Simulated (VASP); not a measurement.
**TeO: single point with PBE**

The system is TeO.

```
Te O
1.0
     3.01420    0.00000    0.00000
     0.00000    3.01420    0.00000
     0.00000    0.00000    3.38341
Te O
1 1
Cartesian
  0.0000 0.0000 0.0000
  1.5071 1.5071 1.6917
```

The cell was generated, and may not be a known phase.

```json
{
  "Program": "VASP 6.6.1",
  "Task": "single point",
  "Functional": "PBE",
  "Potentials or basis": "VASP PAW PBE potentials, release 64 (Te, O)",
  "Cutoff": "600 eV",
  "k mesh": "6 × 6 × 4",
  "Occupations": "gaussian, width 0.2 eV",
  "Spin": "no spin polarisation",
  "Dipole correction": "no",
  "Further INCAR settings": "ALGO = Normal; EDIFF = 1e-06; NBANDS = 13"
}
```

The pressure is -0.8 GPa. The band gap on the k mesh is zero (bands 6 and 7 overlap by 6.70 eV).

Levels at points of the mesh, in eV from the Fermi level:
| k point | band 2 | band 3 | band 4 | band 5 | band 6 | band 7 | band 8 | band 9 | band 10 | band 11 |
| --- | --- | --- | --- | --- | --- | --- | --- | --- | --- | --- |
| (0.00, 0.00, 0.00) | -11.86 | -4.27 | -2.72 | -2.72 | 3.01 | 4.16 | 4.16 | 5.22 | 6.24 | 14.48 |
| (0.50, 0.00, 0.00) | -12.50 | -4.60 | -2.56 | -1.76 | -1.67 | 1.02 | 3.78 | 8.01 | 10.45 | 12.64 |
| (0.50, 0.50, 0.00) | -9.63 | -6.65 | -6.65 | -2.19 | 0.44 | 0.44 | 2.94 | 5.63 | 10.33 | 10.46 |
| (0.00, 0.00, 0.50) | -13.62 | -3.25 | -1.91 | -1.91 | -1.20 | 2.86 | 2.86 | 7.70 | 11.09 | 11.92 |
| (0.50, 0.00, 0.50) | -10.90 | -7.32 | -6.67 | -1.63 | 0.88 | 1.93 | 4.79 | 7.21 | 11.34 | 12.30 |
| (0.50, 0.50, 0.50) | -8.30 | -3.93 | -3.93 | -3.84 | -3.84 | -3.69 | -2.38 | 8.88 | 10.83 | 10.83 |

Wall time 9.6 s on 1 thread of Intel Xeon 8481C, on a shared host, peak memory 0.15 GiB.

Caveat: the k points lie up to 0.46 Å⁻¹ apart, too coarse for converged energies and pressures of a metal; spin-orbit coupling is left out, which moves the levels of the heavy elements.
